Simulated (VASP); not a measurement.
Ca31NbO32 (a cell with a defect): single point with PBEsol

System: Ca31NbO32 (a cell with a defect).

```
O Ca Nb
1.0
     9.53520    0.00000    0.00000
     0.00000    9.53520    0.00000
     0.00000    0.00000    9.53520
O Ca Nb
32 31 1
Direct
  0.25070 0.00006 0.00019
  0.25375 0.00011 0.50016
  0.25166 0.50009 0.00008
  0.27357 0.50007 0.50005
  0.74943 0.00007 0.00020
  0.74647 0.00006 0.50018
  0.74846 0.50003 0.00017
  0.72762 0.50010 0.50027
  0.00006 0.25072 0.00015
  0.00017 0.25375 0.50016
  0.00007 0.74942 0.00017
  0.00015 0.74645 0.50016
  0.50003 0.25169 0.00006
  0.50022 0.27313 0.49995
  0.50008 0.74844 0.00020
  0.50028 0.72717 0.50033
  0.00010 0.00006 0.25168
  0.00013 0.00006 0.74871
  0.00012 0.50006 0.25379
  0.00015 0.50009 0.74648
  0.50009 0.00002 0.25381
  0.50011 0.00011 0.74653
  0.49997 0.49993 0.25981
  0.50018 0.50021 0.74029
  0.25071 0.25071 0.25155
  0.25072 0.25065 0.74877
  0.25066 0.74949 0.25155
  0.25066 0.74950 0.74873
  0.74952 0.25065 0.25159
  0.74952 0.25064 0.74880
  0.74947 0.74948 0.25154
  0.74948 0.74951 0.74883
  0.00010 0.00008 0.00008
  0.00013 0.00005 0.50015
  0.00011 0.50004 0.00015
  0.99917 0.50009 0.50007
  0.50008 0.00004 0.00011
  0.50004 0.99993 0.50008
  0.50001 0.50010 0.00019
  0.25012 0.25007 0.00010
  0.24913 0.24918 0.50012
  0.25016 0.75000 0.00015
  0.24905 0.75088 0.50012
  0.75010 0.25009 0.00012
  0.75096 0.24897 0.50010
  0.75005 0.75003 0.00016
  0.75109 0.75112 0.50016
  0.25029 0.00003 0.24915
  0.25026 0.00010 0.75111
  0.25205 0.50004 0.25003
  0.25213 0.50007 0.75023
  0.74990 0.00006 0.24908
  0.74997 0.00007 0.75120
  0.74795 0.50006 0.24994
  0.74796 0.50006 0.75038
  0.00005 0.25023 0.24909
  0.00010 0.25022 0.75116
  0.00009 0.74984 0.24914
  0.00010 0.74993 0.75118
  0.50007 0.25203 0.25000
  0.50007 0.25220 0.75025
  0.50007 0.74797 0.24998
  0.50010 0.74799 0.75040
  0.50018 0.50003 0.50017
```

- Program: VASP 6.6.1
- Task: single point
- Functional: PBEsol
- Potentials or basis: VASP PAW PBE potentials, release 64 (O, Ca_sv, Nb_sv)
- Cutoff: 520 eV
- k mesh: 1 × 1 × 1, shifted
- Occupations: fermi-dirac, width 0.05 eV
- Spin: collinear spin
- Dipole correction: no
- Charge: 1
- Further INCAR settings: LREAL = Auto; ALGO = Normal; EDIFF = 1e-06; NBANDS = 300; ISYM = -1; NELECT = 514.0

| Property | Result |
| --- | --- |
| Largest force | 0.079 eV/Å |
| Net moment | 2.00 μB per cell |
| Site moments | O -0.00, +0.00, +0.01, +0.02 (each value once); Ca +0.00, +0.01 (each value once); Nb +1.17 μB |
| Valence electrons inside the program's atomic spheres | O 4.98, 4.99 (each value once); Ca 8.23, 8.22, 8.24 (each value once); Nb 10.43 |

Forces in eV/Å, atoms in the order of the input:
```
O    0.000 -0.001 -0.004
O   -0.008  0.000 -0.001
O    0.005 -0.001  0.001
O   -0.029 -0.001 -0.005
O    0.003  0.000 -0.004
O    0.013 -0.002 -0.003
O   -0.004  0.002  0.000
O    0.000 -0.002  0.000
O    0.002 -0.003 -0.002
O   -0.002 -0.009 -0.001
O    0.001  0.002 -0.002
O   -0.007  0.011 -0.001
O    0.003  0.002  0.003
O   -0.005 -0.018  0.003
O    0.000 -0.003  0.000
O   -0.007  0.007 -0.004
O   -0.001  0.000 -0.013
O   -0.002  0.001  0.006
O   -0.005  0.001 -0.006
O   -0.005 -0.001  0.012
O    0.001  0.000 -0.007
O   -0.001 -0.001  0.010
O    0.000  0.000  0.079
O    0.001 -0.002 -0.071
O    0.001 -0.001 -0.006
O    0.002  0.004  0.001
O    0.005 -0.006 -0.005
O    0.005 -0.004  0.005
O   -0.005  0.002 -0.009
O   -0.003  0.005  0.002
O   -0.002 -0.004 -0.005
O   -0.001 -0.004  0.003
Ca   0.002 -0.004  0.009
Ca   0.001  0.004 -0.002
Ca  -0.001  0.003 -0.003
Ca   0.018 -0.005  0.009
Ca   0.000  0.004  0.000
Ca   0.004 -0.002  0.009
Ca   0.002 -0.007  0.000
Ca  -0.004 -0.004  0.003
Ca   0.009  0.012  0.001
Ca  -0.012  0.008  0.000
Ca   0.022 -0.009  0.004
Ca  -0.002 -0.004  0.001
Ca  -0.006  0.017  0.005
Ca   0.009  0.006  0.002
Ca  -0.017 -0.012  0.000
Ca  -0.009  0.003  0.005
Ca   0.002 -0.003 -0.005
Ca  -0.020  0.000  0.000
Ca  -0.028  0.000 -0.002
Ca   0.006 -0.002  0.010
Ca  -0.004  0.001 -0.009
Ca   0.022  0.000  0.003
Ca   0.032 -0.001 -0.003
Ca   0.005 -0.006  0.011
Ca   0.001  0.004 -0.011
Ca   0.000  0.009  0.003
Ca   0.002 -0.002 -0.005
Ca   0.001 -0.018 -0.006
Ca   0.003 -0.030  0.001
Ca   0.003  0.021  0.007
Ca  -0.001  0.031 -0.010
Nb   0.008  0.012 -0.008
```

Levels at points of the mesh, in eV from the Fermi level:
Spin up:
```csv
k point,band 254,band 255,band 256,band 257,band 258,band 259,band 260,band 261,band 262,band 263
"(0.25, 0.25, 0.25)",-3.40,-3.27,-3.25,-0.16,-0.16,0.12,1.18,1.19,1.21,1.63
```
Spin down:
| k point | band 254 | band 255 | band 256 | band 257 | band 258 | band 259 |
| --- | --- | --- | --- | --- | --- | --- |
| (0.25, 0.25, 0.25) | -3.40 | -3.26 | -3.25 | 0.56 | 0.67 | 0.67 |

Run time: 5.7 min on 4 MPI ranks on Intel(R) Xeon(R) Platinum 8488C (Sapphire Rapids), with other jobs on the host, peak memory 0.47 GiB a rank.

Caveat: the cell carries a net charge on a neutralising background, which shifts energy and pressure; the cell is charged against a uniform background, so pressure and absolute levels hang on convention; the PAW data sets were made with another functional, which shifts forces and pressure a little.
